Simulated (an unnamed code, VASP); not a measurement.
# One calculation of BN, two programs

The input INCAR:

```
PREC     = Accurate       # precision mode
ENCUT    = 520            # plane-wave cutoff, eV
EDIFF    = 1E-6           # SCF threshold, eV
ISMEAR   = 0              # smearing method
SIGMA    = 0.05           # smearing width, eV
LREAL    = False          # projectors in reciprocal space
LASPH    = True           # aspherical terms in the spheres
NELM     = 100            # most SCF steps
ALGO     = Normal         # electronic algorithm
ISIF     = 2              # what is computed and relaxed
LWAVE    = False          # write WAVECAR
LCHARG   = False          # write CHGCAR
GGA      = CA             # functional
NBANDS   = 16             # bands
```

The input KPOINTS:

```
regular mesh
0
Gamma
  12 12 4
```

File POSCAR:

```
BN
1.0
    2.3091399482      0.0000000000      0.0000000000
   -1.1545699741      1.9997738560      0.0000000000
    0.0000000000      0.0000000000      6.6378536950
B N
2 2
Direct
    0.3333333333      0.6666666667      0.2500000000
    0.6666666667      0.3333333333      0.7500000000
    0.3333333333      0.6666666667      0.7500000000
    0.6666666667      0.3333333333      0.2500000000
```

Input for the unnamed code:

```yaml
crystal:
  lattice:
    - [2.3091399482, 0.0, 0.0]
    - [-1.1545699741, 1.999773856, 0.0]
    - [0.0, 0.0, 6.637853695]
  atoms:
    - { symbol: B, position: [0.3333333333, 0.6666666667, 0.25] }
    - { symbol: B, position: [0.6666666667, 0.3333333333, 0.75] }
    - { symbol: "N", position: [0.3333333333, 0.6666666667, 0.75] }
    - { symbol: "N", position: [0.6666666667, 0.3333333333, 0.25] }
basis:
  ecutwfc: 520.0
kpoints:
  mp_grid: { grid: [12, 12, 4] }
hamiltonian:
  xc: lda
  pseudopotentials: { kind: paw, paw: { folder: soft_1 } }
scf:
  occupations: { method: gaussian, width: 0.05 }
output:
  forces: true
  stress: true
  eigenvalues: true
```

Alike in both runs: task single point; functional LDA; k mesh 12 × 12 × 4; occupations gaussian, width 0.05 eV; no spin polarisation.

```csv
,VASP,unnamed code
version,VASP 6.6.1,unnamed code
potentials or method,"VASP PAW LDA potentials, release 64 (B, N), cutoff 520 eV","scalar-relativistic, plane waves, PAW"
valence electrons in the cell,16,16
```

The unnamed code gave:

- gap on the k mesh at the Fermi level (eV): 4.42
- least direct gap on the mesh (eV): 5.08

**Question.** Which values does VASP return?

**Answer.** gap on the k mesh at the Fermi level (eV): 4.41; least direct gap on the mesh (eV): 5.08.

LDA's correlation is that of Perdew and Zunger in VASP and of Perdew and Wang (1992) in the unnamed code.

How long it took:

- unnamed code: 1.1 s of wall time on 1 thread of an Intel Xeon 6975P-C (Granite Rapids), started by `dft run input.yaml --threads 1 --pin off --max-ram 2048MiB --backend cpu --events-out ev --progress --plain --runs-dir out`.

Each run was timed once on a host shared with other jobs, which can slow it. A run may also have computed things that aren't shown. The unnamed code was a development build. These times show the scale of the cost.
